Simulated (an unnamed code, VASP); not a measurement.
# HC8Cl: VASP beside the unnamed code

```
C Cl H
1.0
     4.93140    0.00000    0.00000
    -2.46570    4.27072    0.00000
     0.00000    0.00000   18.00000
C Cl H
8 1 1
Cartesian
  0.0000 1.4236 4.0000
  -1.2329 3.5589 4.0000
  2.4657 1.4236 4.0000
  1.2329 3.5589 4.0000
  1.2329 0.7118 4.0000
  0.0000 2.8471 4.0000
  3.6986 0.7118 4.0000
  2.4657 2.8471 4.0000
  -1.3020 1.4236 5.7600
  1.3020 1.4236 5.7600
```

Alike in both runs: task single point; functional PBE; dispersion D3(BJ); k mesh 6 × 6 × 1; occupations gaussian, width 0.1 eV; no spin polarisation.

|  | VASP | unnamed code |
| --- | --- | --- |
| version | VASP 6.6.1 | unnamed code |
| potentials or method | VASP PAW PBE potentials, release 64 (C, Cl, H), cutoff 520 eV | scalar-relativistic, plane waves, PAW |
| valence electrons in the cell | 40 | 40 |

```csv
,VASP,unnamed code,unnamed code less VASP
gap on the k mesh at the Fermi level (eV),0.10,0.11,+0.003
least direct gap on the mesh (eV),0.19,0.19,+0.001
rms of the force components (eV/Å),1.723,1.737,+0.0134
```

Atom by atom the forces differ by 0.020 eV/Å (rms over components).

Cost of the runs:

- unnamed code: 25 s of wall time on 1 thread of an Arm Neoverse V1, started by `dft run input.yaml --threads 1 --pin off --max-ram 3072MiB --backend cpu --events-out ev --progress --plain --runs-dir out`.

Each run was timed once on a shared host, so it is rough. A run may also have computed things that aren't shown. The unnamed code was a development build. These times show the scale of the cost.
